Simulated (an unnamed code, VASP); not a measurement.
# Two plane-wave programs on BeTe

```xyz
2
Lattice="0.0283 2.8286 2.8286 2.8286 0.0283 2.8286 2.8569 2.8569 0.0000" Properties=species:S:1:pos:R:3 pbc="T T T"
Be    0.0000    0.0000    0.0062
Te    1.4285    1.4285    1.4081
```

Change from the starting cell: shear_xy strain +2.0%.

Alike in both runs: task single point; functional PBE; k mesh 8 × 8 × 8; occupations fermi-dirac, width 0.02 eV; no spin polarisation.

```csv
,VASP,unnamed code
version,VASP 6.6.1,unnamed code
potentials or method,"VASP PAW PBE potentials, release 64 (Be, Te)","plane waves, PAW"
plane-wave cutoff (eV),520,420
valence electrons in the cell,8,18
```

|  | VASP | unnamed code | unnamed code less VASP |
| --- | --- | --- | --- |
| gap on the k mesh at the Fermi level (eV) | 1.91 | 1.92 | +0.014 |
| pressure (GPa) | 0.4 | 0.2 | -0.14 |
| traceless stress, the component that is largest in VASP (GPa) | -1.01 | -1.01 | +0.005 |
| rms of the force components (eV/Å) | 0.004 | 0.002 | -0.0011 |

Atom by atom the forces differ by 0.001 eV/Å (rms over components). VASP's potentials hold 8 valence electrons a cell and the unnamed code's 18, so a difference there can come from the potentials and not from the codes.

Spin-orbit coupling is off throughout.
